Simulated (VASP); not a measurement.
# I (Cmce) in VASP: single point with PBE

Aim: the single point of I with PBE.

All numbers are computed with VASP 6.6.1; they aren't measurements. Logs are shortened: lines on timing, memory, paths and dates and some standing lists are left out, and cuts for length are marked.

## (1) The cell of the first run

It takes space group Cmce (No. 64, orthorhombic). The conventional cell has a = 8.915 Å, b = 4.623 Å, c = 9.820 Å, α = 90.00°, β = 90.00°, γ = 90.00°. I (site symmetry m) has 3 I at 2.81 to 3.42 Å within 3.7 Å.

## (2) Single point, PBE

File INCAR:

```
SYSTEM = I
PREC = Accurate
ENCUT = 500
EDIFF = 1E-6
ISMEAR = 0
SIGMA = 0.05
LREAL = .False.
LASPH = .True.
NELM = 120
ALGO = Normal
ISIF = 2
LWAVE = .False.
LCHARG = .False.
GGA = PE
NBANDS = 22
GGA_COMPAT = .False.
```

File KPOINTS:

```
Automatic mesh
0
Gamma
  12 12 6
  0 0 0
```

File POSCAR:

```
I
1.0
    4.4574384855     -2.3115119088      0.0000000000
    4.4574384855      2.3115119088      0.0000000000
    0.0000000000      0.0000000000      9.8199821230
I
4
Direct
    0.8405213553      0.1594786447      0.1219502134
    0.1594786447      0.8405213553      0.8780497866
    0.3405213553      0.6594786447      0.3780497866
    0.6594786447      0.3405213553      0.6219502134
```

Potentials or basis: VASP PAW PBE potentials, release 64 (I).

Run with:

```bash
> cat potpaw_PBE.64/I/POTCAR > POTCAR
> mpirun -np 1 vasp_std > vasp.out
```

OUTCAR:

```text
SYSTEM = I
   PREC = Accurate
   ENCUT = 500
   EDIFF = 1E-6
   ISMEAR = 0
   LREAL = .False.
   LASPH = .True.
   NELM = 120
   ISIF = 2
   GGA = PE

 ion  position               nearest neighbor table
   1  0.841  0.159  0.122-   2 2.81   3 3.42   3 3.42
   2  0.159  0.841  0.878-   1 2.81   4 3.42   4 3.42
   3  0.341  0.659  0.378-   4 2.81   1 3.42   1 3.42
   4  0.659  0.341  0.622-   3 2.81   2 3.42   2 3.42

  LATTYP: Found a base centered orthorhombic cell.
 ALAT       =     4.6230238176
 B/A-ratio  =     1.9283649236
 C/A-ratio  =     2.1241469892

  Lattice vectors:

 A1 = (  -4.4574384855,  -2.3115119088,   0.0000000000)
 A2 = (   4.4574384855,  -2.3115119088,   0.0000000000)
 A3 = (   0.0000000000,   0.0000000000,   9.8199821230)

Analysis of symmetry for initial positions (statically):
=====================================================================
 Subroutine PRICEL returns:
 Original cell was already a primitive cell.

 Routine SETGRP: Setting up the symmetry group for a
 base centered orthorhombic supercell.

 Subroutine GETGRP returns: Found  8 space group operations
 (whereof  4 operations were pure point group operations)
 out of a pool of  8 trial point group operations.

The static configuration has the point symmetry C_2h.
 The point group associated with its full space group is D_2h.

Analysis of symmetry for dynamics (positions and initial velocities):
=====================================================================
 Subroutine PRICEL returns:
 Original cell was already a primitive cell.

 Routine SETGRP: Setting up the symmetry group for a
 base centered orthorhombic supercell.

 Subroutine GETGRP returns: Found  8 space group operations
 (whereof  4 operations were pure point group operations)
 out of a pool of  8 trial point group operations.

The dynamic configuration has the point symmetry C_2h.
 The point group associated with its full space group is D_2h.

 Subroutine INISYM returns: Found  8 space group operations
 (whereof  4 operations are pure point group operations),
 and found     1 'primitive' translations

----------------------------------------------------------------------------------------

                                     Primitive cell

  volume of cell :     202.3588

  direct lattice vectors                    reciprocal lattice vectors
     4.457438485 -2.311511909  0.000000000     0.112172047 -0.216308641  0.000000000
     4.457438485  2.311511909  0.000000000     0.112172047  0.216308641  0.000000000
     0.000000000  0.000000000  9.819982123     0.000000000  0.000000000  0.101833179

  length of vectors
     5.021139826  5.021139826  9.819982123     0.243663695  0.243663695  0.101833179

  position of ions in fractional coordinates (direct lattice)
     0.840521355  0.159478645  0.121950213
     0.159478645  0.840521355  0.878049787
     0.340521355  0.659478645  0.378049787
     0.659478645  0.340521355  0.621950213

  ion indices of the primitive-cell ions
   primitive index   ion index
                 1           1
                 2           2
                 3           3
                 4           4

----------------------------------------------------------------------------------------

 KPOINTS: Automatic mesh

Automatic generation of k-mesh.
 Grid dimensions read from file:
 generate k-points for:   12   12    6

 Generating k-lattice:

  Cartesian coordinates                     Fractional coordinates (reciprocal lattice)
     0.009347671 -0.018025720  0.000000000     0.083333333 -0.000000000  0.000000000
     0.009347671  0.018025720  0.000000000    -0.000000000  0.083333333  0.000000000
     0.000000000  0.000000000  0.016972197     0.000000000  0.000000000  0.166666667

  Length of vectors
     0.020305308  0.020305308  0.016972197

  Shift w.r.t. Gamma in fractional coordinates (k-lattice)
     0.000000000  0.000000000  0.000000000

 Subroutine IBZKPT returns following result:
 ===========================================

 Found    172 irreducible k-points:

 Following reciprocal coordinates:
            Coordinates               Weight
  0.000000  0.000000  0.000000      1.000000
  0.083333  0.000000  0.000000      4.000000
  0.166667  0.000000  0.000000      4.000000
  0.250000  0.000000  0.000000      4.000000
  0.333333  0.000000  0.000000      4.000000
  0.416667  0.000000  0.000000      4.000000
[... 16 lines left out ...]
  0.500000  0.166667  0.000000      4.000000
 -0.416667  0.166667  0.000000      4.000000
 [... further k-points ...]
   k-points           NKPTS =    172   k-points in BZ     NKDIM =    172   number of bands    NBANDS=     22
   number of dos      NEDOS =    301   number of ions     NIONS =      4
   total plane-waves  NPLWV = 115200
   dimension x,y,z NGX =    40 NGY =   40 NGZ =   72
   dimension x,y,z NGXF=    80 NGYF=   80 NGZF=  144
   ions per type =               4
   NGX,Y,Z   is equivalent  to a cutoff of  13.24, 13.24, 12.19 a.u.
   NGXF,Y,Z  is equivalent  to a cutoff of  26.49, 26.49, 24.38 a.u.
 SYSTEM =  I
   PREC   = accura    normal or accurate (medium, high low for compatibility)
   ISTART =      0    job   : 0-new  1-cont  2-samecut
   ICHARG =      2    charge: 1-file 2-atom 10-const
   ISPIN  =      1    spin polarized calculation?
   LNONCOLLINEAR =      F non collinear calculations
   LSORBIT =      F    spin-orbit coupling
   LASPH  =      T    aspherical Exc in radial PAW
   ENCUT  =  500.0 eV  36.75 Ry    6.06 a.u.   9.15  9.15 17.90*2*pi/ulx,y,z
   NELM   =    120;   NELMIN=  2; NELMDL= -5     # of ELM steps
   EDIFF  = 0.1E-05   stopping-criterion for ELM
   LREAL  =      F    real-space projection
   EDIFFG = 0.1E-04   stopping-criterion for IOM
   NSW    =      0    number of steps for IOM
   IBRION =     -1    ionic relax: 0-MD 1-quasi-New 2-CG
   NFREE  =      0    steps in history (QN), initial steepest desc. (CG)
   ISIF   =      2    stress and relaxation
   ISYM   =      2    0-nonsym 1-usesym 2-fastsym
   POTIM  = 0.5000    time-step for ionic-motion
   TEBEG  =    0.0;   TEEND  =   0.0 temperature during run
   PSTRESS=    0.0 pullay stress
   NELECT =      28.0000    total number of electrons
   NUPDOWN=      -1.0000    fix difference up-down
   EMIN   =  10.00;   EMAX   =-10.00  energy-range for DOS
   EFERMI =   0.00;   METHOD = LEGACY
   ISMEAR =     0;   SIGMA  =   0.05  broadening in eV -4-tet -1-fermi 0-gaus
   EFERMI_NEDOS =   21; number of points for ismear=-14 and -15
   IALGO  =     38    algorithm
   IMIX   =      4    mixing-type and parameters
     AMIX     =   0.40;   BMIX     =  1.00
     AMIX_MAG =   1.60;   BMIX_MAG =  1.00
  volume/ion in A,a.u.               =      50.59       341.40
  Fermi-wavevector in a.u.,A,eV,Ry     =   0.846747  1.600119  9.755102  0.716980
  Thomas-Fermi vector in A             =   1.962143
   LORBIT       =      0    0 simple, 1 ext, 2 COOP (PROOUT), +10 PAW based schemes
   GGA     = PE    functional components
   LHFCALC =     F    Hartree Fock is set to
   AEXX    =    0.0000 exact exchange contribution
   IVDW    =     0    specifies the selected vdW correction
   LEPSILON=     F    determine dielectric tensor
   LRPA    =     F    only Hartree local field effects (RPA)
 non-spin polarized calculation
 Gauss-broadening in eV      SIGMA  =   0.05
  energy-cutoff  :      500.00
  volume of cell :      202.36
 maximum number of plane-waves:      5170
 NGX is ok and might be reduce to    40

 number of electron      28.0000000 magnetization

 Free energy of the ion-electron system (eV)
  ---------------------------------------------------
  ext. energy  EPLUGINS =         0.00000000
  ---------------------------------------------------
  free energy    TOTEN  =        -6.09294182 eV

  energy without entropy =       -6.09294182  energy(sigma->0) =       -6.09294182

 E-fermi :   1.3531     XC(G=0):  -7.1805

 val. band max:        1.1489725549   @ k =   0.0000   0.0000   0.0000
 cond. band min:       2.1795945119   @ k =   0.5000   0.4167   0.0000
 fundamental gap:      1.0306219569
 Fermi energy:         1.3530696934

 k-point     1 :       0.0000    0.0000    0.0000
  band No.  band energies     occupation
      1     -12.0694      2.00000
      2     -11.4248      2.00000
      3     -10.5393      2.00000
      4      -9.4207      2.00000
      5      -3.1168      2.00000
      6      -1.8474      2.00000
[... 14 lines left out ...]
     21       8.6209      0.00000
     22       8.8958      0.00000

 k-point     2 :       0.0833    0.0000    0.0000
  band No.  band energies     occupation
      1     -12.0484      2.00000
      2     -11.4218      2.00000
      3     -10.5235      2.00000
      4      -9.4467      2.00000
      5      -3.1151      2.00000
      6      -1.9144      2.00000
[... 14 lines left out ...]
     21       8.6398      0.00000
     22       8.8803      0.00000

 k-point     3 :       0.1667    0.0000    0.0000
  band No.  band energies     occupation
      1     -11.9876      2.00000
      2     -11.4157      2.00000
      3     -10.4774      2.00000
      4      -9.5215      2.00000
      5      -3.1202      2.00000
      6      -2.1429      2.00000
[... 14 lines left out ...]
     21       8.3039      0.00000
     22       8.6688      0.00000

 k-point     4 :       0.2500    0.0000    0.0000
  band No.  band energies     occupation
      1     -11.8941      2.00000
      2     -11.4149      2.00000
      3     -10.4046      2.00000
      4      -9.6359      2.00000
      5      -3.1521      2.00000
      6      -2.4868      2.00000
[... 14 lines left out ...]
     21       8.3849      0.00000
     22       8.6134      0.00000

 k-point     5 :       0.3333    0.0000    0.0000
  band No.  band energies     occupation
      1     -11.7795      2.00000
      2     -11.4312      2.00000
      3     -10.3094      2.00000
      4      -9.7752      2.00000
      5      -3.2084      2.00000
      6      -2.8199      2.00000
[... 417 lines left out ...]
 k-point    22 :       0.4167    0.1667    0.0000
  band No.  band energies     occupation
      1     -11.8663      2.00000
      2     -11.4004      2.00000
      3     -10.3805      2.00000
      4      -9.6372      2.00000
      5      -3.1325      2.00000
      6      -2.5172      2.00000
[... 14 lines left out ...]
     21       8.7820      0.00000
     22       8.8278      0.00000

 k-point    23 :       0.5000    0.1667    0.0000
  band No.  band energies     occupation
      1     -11.7556      2.00000
      2     -11.4232      2.00000
      3     -10.2879      2.00000
      4      -9.7807      2.00000
      5      -3.1928      2.00000
      6      -2.8454      2.00000
[... 14 lines left out ...]
     21       8.7253      0.00000
     22       8.9578      0.00000

 k-point    24 :      -0.4167    0.1667    0.0000
  band No.  band energies     occupation
      1     -11.6436      2.00000
      2     -11.4764      2.00000
      3     -10.1786      2.00000
      4      -9.9324      2.00000
      5      -3.2296      2.00000
      6      -3.0873      2.00000
[... 14 lines left out ...]
     21       9.1885      0.00000
     22       9.2718      0.00000

 [... further k-points ...]
[... 5 lines left out ...]
  --------------------------------------------------------------------------------------
  -------------------------------------------------------------------------------------
  Total        0.0369277     -0.0474558     -0.0881935      0.0000000      0.0000000      0.0000000
  in kB        0.2923749     -0.3757317     -0.6982723      0.0000000      0.0000000      0.0000000
  external PRESSURE =      -0.2605430 kB  Pullay stress =       0.0000000 kB

 VOLUME and BASIS-vectors are now :
 -----------------------------------------------------------------------------
  energy-cutoff  :      500.00
  volume of cell :      202.36
      direct lattice vectors                 reciprocal lattice vectors
     4.457438485 -2.311511909  0.000000000     0.112172047 -0.216308641  0.000000000
     4.457438485  2.311511909  0.000000000     0.112172047  0.216308641  0.000000000
     0.000000000  0.000000000  9.819982123     0.000000000  0.000000000  0.101833179

 POSITION                                       TOTAL-FORCE (eV/Angst)
 -----------------------------------------------------------------------------------
      4.45744     -1.57424      1.19755         0.000000     -0.009939     -0.011240
      4.45744      1.57424      8.62243         0.000000      0.009939      0.011240
      4.45744      0.73727      3.71244         0.000000     -0.009939      0.011240
      4.45744     -0.73727      6.10754         0.000000      0.009939     -0.011240
 -----------------------------------------------------------------------------------
    total drift:                               -0.000000      0.000000      0.000000

  FREE ENERGIE OF THE ION-ELECTRON SYSTEM (eV)
  ---------------------------------------------------
  free  energy   TOTEN  =        -6.0929418241 eV

  energy  without entropy=       -6.0929418241  energy(sigma->0) =       -6.09294182
```

Run time: 16 min. Hardware: 1 thread of Oxide Virtual Turin-like, shared host; peak memory 0.65 GiB.

Results:

- Free energy: -6.0929 eV
- Pressure: 0.0 GPa
- Largest force: 0.015 eV/Å
- Band gap on the k mesh: 1.03 eV (least direct gap 1.08 eV)

Forces on the atoms (eV/Å):
```
I    0.000 -0.010 -0.011
I    0.000  0.010  0.011
I    0.000 -0.010  0.011
I    0.000  0.010 -0.011
```

Caveat: spin-orbit coupling is left out, which moves the levels of the heavy elements. A k mesh can miss the band edges.
